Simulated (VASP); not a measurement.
# VN (Fm-3m) in VASP: notebook

Runs on VN. Level: PBEsol. Tasks: single point.

All numbers are computed with VASP 6.6.1; they aren't measurements. Logs are shortened: lines on timing, memory, paths and dates and some standing lists are left out, and cuts for length are marked.

## Step 1: The cell of the first run

Symmetry: Fm-3m, No. 225, cubic system. The conventional cell has a = 4.120 Å, b = 4.120 Å, c = 4.120 Å, α = 90.00°, β = 90.00°, γ = 90.00°. V (site symmetry m-3m) has 6 N at 2.06 Å within 2.7 Å. N (site symmetry m-3m) has 6 V at 2.06 Å within 2.7 Å.

## Step 2: Single point, PBEsol

INCAR

```
  ALGO = Normal
  EDIFF = 1E-6
  ENCUT = 600
  GGA = PS
  GGA_COMPAT = False
  ISIF = 2
  ISMEAR = 0
  LASPH = True
  LCHARG = False
  LREAL = False
  LWAVE = False
  NBANDS = 16
  NELM = 120
  PREC = Accurate
  SIGMA = 0.1
```

KPOINTS

```
k-points
0
Gamma
  8 8 8
```

POSCAR

```
VN
1.0
    0.0000000000      2.0600010983      2.0600010983
    2.0600010983      0.0000000000      2.0600010983
    2.0600010983      2.0600010983      0.0000000000
V N
1 1
Direct
    0.5000000000      0.5000000000      0.5000000000
    0.0000000000      0.0000000000      0.0000000000
```

Potentials or basis: VASP PAW PBE potentials, release 64 (V_sv, N).

Launch:

```
$ cat potpaw_PBE.64/V_sv/POTCAR potpaw_PBE.64/N/POTCAR > POTCAR
$ mpirun -np 1 vasp_std > vasp.out
```

OUTCAR:

```text
EDIFF = 1E-6
   ENCUT = 600
   GGA = PS
   ISIF = 2
   ISMEAR = 0
   LASPH = True
   LREAL = False
   NELM = 120
   PREC = Accurate

 ion  position               nearest neighbor table
   1  0.500  0.500  0.500-   2 2.06   2 2.06   2 2.06   2 2.06   2 2.06   2 2.06
   2  0.000  0.000  0.000-   1 2.06   1 2.06   1 2.06   1 2.06   1 2.06   1 2.06

  LATTYP: Found a face centered cubic cell.
 ALAT       =     4.1200021966

  Lattice vectors:

 A1 = (   0.0000000000,   2.0600010983,   2.0600010983)
 A2 = (   2.0600010983,   0.0000000000,   2.0600010983)
 A3 = (   2.0600010983,   2.0600010983,   0.0000000000)

Analysis of symmetry for initial positions (statically):
=====================================================================
 Subroutine PRICEL returns:
 Original cell was already a primitive cell.

 Routine SETGRP: Setting up the symmetry group for a
 face centered cubic supercell.

 Subroutine GETGRP returns: Found 48 space group operations
 (whereof 48 operations were pure point group operations)
 out of a pool of 48 trial point group operations.

The static configuration has the point symmetry O_h .

Analysis of symmetry for dynamics (positions and initial velocities):
=====================================================================
 Subroutine PRICEL returns:
 Original cell was already a primitive cell.

 Routine SETGRP: Setting up the symmetry group for a
 face centered cubic supercell.

 Subroutine GETGRP returns: Found 48 space group operations
 (whereof 48 operations were pure point group operations)
 out of a pool of 48 trial point group operations.

The dynamic configuration has the point symmetry O_h .

 Subroutine INISYM returns: Found 48 space group operations
 (whereof 48 operations are pure point group operations),
 and found     1 'primitive' translations

----------------------------------------------------------------------------------------

                                     Primitive cell

  volume of cell :      17.4837

  direct lattice vectors                    reciprocal lattice vectors
     0.000000000  2.060001098  2.060001098    -0.242718317  0.242718317  0.242718317
     2.060001098  0.000000000  2.060001098     0.242718317 -0.242718317  0.242718317
     2.060001098  2.060001098  0.000000000     0.242718317  0.242718317 -0.242718317

  length of vectors
     2.913281492  2.913281492  2.913281492     0.420400457  0.420400457  0.420400457

  position of ions in fractional coordinates (direct lattice)
     0.500000000  0.500000000  0.500000000
     0.000000000  0.000000000  0.000000000

  ion indices of the primitive-cell ions
   primitive index   ion index
                 1           1
                 2           2

----------------------------------------------------------------------------------------

 KPOINTS: k-points

Automatic generation of k-mesh.
 Grid dimensions read from file:
 generate k-points for:    8    8    8

 Generating k-lattice:

  Cartesian coordinates                     Fractional coordinates (reciprocal lattice)
    -0.030339790  0.030339790  0.030339790     0.125000000  0.000000000  0.000000000
     0.030339790 -0.030339790  0.030339790     0.000000000  0.125000000  0.000000000
     0.030339790  0.030339790 -0.030339790     0.000000000  0.000000000  0.125000000

  Length of vectors
     0.052550057  0.052550057  0.052550057

  Shift w.r.t. Gamma in fractional coordinates (k-lattice)
     0.000000000  0.000000000  0.000000000

 Subroutine IBZKPT returns following result:
 ===========================================

 Found     29 irreducible k-points:

 Following reciprocal coordinates:
            Coordinates               Weight
  0.000000  0.000000  0.000000      1.000000
  0.125000  0.000000  0.000000      8.000000
  0.250000  0.000000  0.000000      8.000000
  0.375000  0.000000  0.000000      8.000000
  0.500000  0.000000  0.000000      4.000000
  0.125000  0.125000  0.000000      6.000000
[... 16 lines left out ...]
  0.500000  0.250000  0.125000     48.000000
 -0.375000  0.250000  0.125000     24.000000
 [... further k-points ...]
   k-points           NKPTS =     29   k-points in BZ     NKDIM =     29   number of bands    NBANDS=     16
   number of dos      NEDOS =    301   number of ions     NIONS =      2
   total plane-waves  NPLWV =  13824
   dimension x,y,z NGX =    24 NGY =   24 NGZ =   24
   dimension x,y,z NGXF=    48 NGYF=   48 NGZF=   48
   ions per type =               1   1
   NGX,Y,Z   is equivalent  to a cutoff of  13.70, 13.70, 13.70 a.u.
   NGXF,Y,Z  is equivalent  to a cutoff of  27.39, 27.39, 27.39 a.u.
 SYSTEM =  unknown system
   PREC   = accura    normal or accurate (medium, high low for compatibility)
   ISTART =      0    job   : 0-new  1-cont  2-samecut
   ICHARG =      2    charge: 1-file 2-atom 10-const
   ISPIN  =      1    spin polarized calculation?
   LNONCOLLINEAR =      F non collinear calculations
   LSORBIT =      F    spin-orbit coupling
   LASPH  =      T    aspherical Exc in radial PAW
   ENCUT  =  600.0 eV  44.10 Ry    6.64 a.u.   5.82  5.82  5.82*2*pi/ulx,y,z
   NELM   =    120;   NELMIN=  2; NELMDL= -5     # of ELM steps
   EDIFF  = 0.1E-05   stopping-criterion for ELM
   LREAL  =      F    real-space projection
   EDIFFG = 0.1E-04   stopping-criterion for IOM
   NSW    =      0    number of steps for IOM
   IBRION =     -1    ionic relax: 0-MD 1-quasi-New 2-CG
   NFREE  =      0    steps in history (QN), initial steepest desc. (CG)
   ISIF   =      2    stress and relaxation
   ISYM   =      2    0-nonsym 1-usesym 2-fastsym
   POTIM  = 0.5000    time-step for ionic-motion
   TEBEG  =    0.0;   TEEND  =   0.0 temperature during run
   PSTRESS=    0.0 pullay stress
   NELECT =      18.0000    total number of electrons
   NUPDOWN=      -1.0000    fix difference up-down
   EMIN   =  10.00;   EMAX   =-10.00  energy-range for DOS
   EFERMI =   0.00;   METHOD = LEGACY
   ISMEAR =     0;   SIGMA  =   0.10  broadening in eV -4-tet -1-fermi 0-gaus
   EFERMI_NEDOS =   21; number of points for ismear=-14 and -15
   IALGO  =     38    algorithm
   IMIX   =      4    mixing-type and parameters
     AMIX     =   0.40;   BMIX     =  1.00
     AMIX_MAG =   1.60;   BMIX_MAG =  1.00
  volume/ion in A,a.u.               =       8.74        58.99
  Fermi-wavevector in a.u.,A,eV,Ry     =   1.653058  3.123828 37.179312  2.732602
  Thomas-Fermi vector in A             =   2.741562
   LORBIT       =      0    0 simple, 1 ext, 2 COOP (PROOUT), +10 PAW based schemes
   GGA     = PS    functional components
   LHFCALC =     F    Hartree Fock is set to
   AEXX    =    0.0000 exact exchange contribution
   IVDW    =     0    specifies the selected vdW correction
   LEPSILON=     F    determine dielectric tensor
   LRPA    =     F    only Hartree local field effects (RPA)
 non-spin polarized calculation
 Gauss-broadening in eV      SIGMA  =   0.10
  energy-cutoff  :      600.00
  volume of cell :       17.48
 maximum number of plane-waves:       604
   NGX = 11   NGY = 11   NGZ = 11

 number of electron      18.0000005 magnetization

 Free energy of the ion-electron system (eV)
  ---------------------------------------------------
  ext. energy  EPLUGINS =         0.00000000
  ---------------------------------------------------
  free energy    TOTEN  =       -20.54839177 eV

  energy without entropy =      -20.53589525  energy(sigma->0) =      -20.54214351

 E-fermi :  11.8939     XC(G=0): -13.8113

 val. band max:       11.8516664067   @ k =   0.2500   0.0000   0.0000
 cond. band min:      11.9096990026   @ k =  -0.3750   0.2500   0.0000
 fundamental gap:      0.0580325959
 Fermi energy:        11.8938551920

 k-point     1 :       0.0000    0.0000    0.0000
  band No.  band energies     occupation
      1     -53.3234      2.00000
      2     -27.0649      2.00000
      3     -27.0649      2.00000
      4     -27.0649      2.00000
      5      -6.0822      2.00000
      6       9.6413      2.00000
[... 8 lines left out ...]
     15      25.7474      0.00000
     16      31.6830      0.00000

 k-point     2 :       0.1250    0.0000    0.0000
  band No.  band energies     occupation
      1     -53.3124      2.00000
      2     -27.1411      2.00000
      3     -27.0720      2.00000
      4     -27.0720      2.00000
      5      -5.7638      2.00000
      6       8.0077      2.00000
[... 8 lines left out ...]
     15      25.5920      0.00000
     16      31.2462      0.00000

 k-point     3 :       0.2500    0.0000    0.0000
  band No.  band energies     occupation
      1     -53.2857      2.00000
      2     -27.3216      2.00000
      3     -27.0889      2.00000
      4     -27.0889      2.00000
      5      -4.9124      2.00000
      6       5.7245      2.00000
[... 8 lines left out ...]
     15      24.8772      0.00000
     16      29.5091      0.00000

 k-point     4 :       0.3750    0.0000    0.0000
  band No.  band energies     occupation
      1     -53.2588      2.00000
      2     -27.4974      2.00000
      3     -27.1057      2.00000
      4     -27.1057      2.00000
      5      -3.8614      2.00000
      6       3.7581      2.00000
[... 8 lines left out ...]
     15      25.3351      0.00000
     16      27.4231      0.00000
[... 324 lines left out ...]
 k-point    22 :       0.3750    0.2500    0.1250
  band No.  band energies     occupation
      1     -53.2658      2.00000
      2     -27.3561      2.00000
      3     -27.1800      2.00000
      4     -27.1155      2.00000
      5      -4.4822      2.00000
      6       4.8514      2.00000
[... 8 lines left out ...]
     15      24.7394      0.00000
     16      26.9969      0.00000

 k-point    23 :       0.5000    0.2500    0.1250
  band No.  band energies     occupation
      1     -53.2443      2.00000
      2     -27.4490      2.00000
      3     -27.2270      2.00000
      4     -27.1402      2.00000
      5      -3.8434      2.00000
      6       4.1799      2.00000
[... 8 lines left out ...]
     15      24.4970      0.00000
     16      25.8411      0.00000

 k-point    24 :      -0.3750    0.2500    0.1250
  band No.  band energies     occupation
      1     -53.2354      2.00000
      2     -27.4893      2.00000
      3     -27.2393      2.00000
      4     -27.1552      2.00000
      5      -3.5539      2.00000
      6       3.8914      2.00000
[... 8 lines left out ...]
     15      24.8218      0.00000
     16      25.6233      0.00000

 [... further k-points ...]
[... 5 lines left out ...]
  --------------------------------------------------------------------------------------
  -------------------------------------------------------------------------------------
  Total       -1.1487044     -1.1487044     -1.1487044     -0.0000000     -0.0000000     -0.0000000
  in kB     -105.2656074   -105.2656074   -105.2656074     -0.0000000     -0.0000000     -0.0000000
  external PRESSURE =    -105.2656074 kB  Pullay stress =       0.0000000 kB

 VOLUME and BASIS-vectors are now :
 -----------------------------------------------------------------------------
  energy-cutoff  :      600.00
  volume of cell :       17.48
      direct lattice vectors                 reciprocal lattice vectors
     0.000000000  2.060001098  2.060001098    -0.242718317  0.242718317  0.242718317
     2.060001098  0.000000000  2.060001098     0.242718317 -0.242718317  0.242718317
     2.060001098  2.060001098  0.000000000     0.242718317  0.242718317 -0.242718317

 POSITION                                       TOTAL-FORCE (eV/Angst)
 -----------------------------------------------------------------------------------
      2.06000      2.06000      2.06000        -0.000000      0.000000      0.000000
      0.00000      0.00000      0.00000         0.000000      0.000000      0.000000
 -----------------------------------------------------------------------------------
    total drift:                                0.000000     -0.000000      0.000000

  FREE ENERGIE OF THE ION-ELECTRON SYSTEM (eV)
  ---------------------------------------------------
  free  energy   TOTEN  =       -20.5483917692 eV

  energy  without entropy=      -20.5358952510  energy(sigma->0) =      -20.54214351
```

Wall time 3.9 s (1 thread of Intel Xeon 6975P-C (Granite Rapids), shared host); peak memory 0.14 GiB.

What came out:

```
Free energy            : -20.5484 eV
Pressure               : -10.5 GPa
Band gap on the k mesh : zero (band 9 reaches 12.46 eV, above the bottom of band 10 at 10.30 eV)
```

Caveat: the PAW data sets were made with another functional, which shifts forces and pressure a little; the run has no spin polarisation. With open d or f shells a metallic result of PBEsol can be an artefact of self-interaction; +U or a hybrid may open a gap.

[end of part 1 of 2]
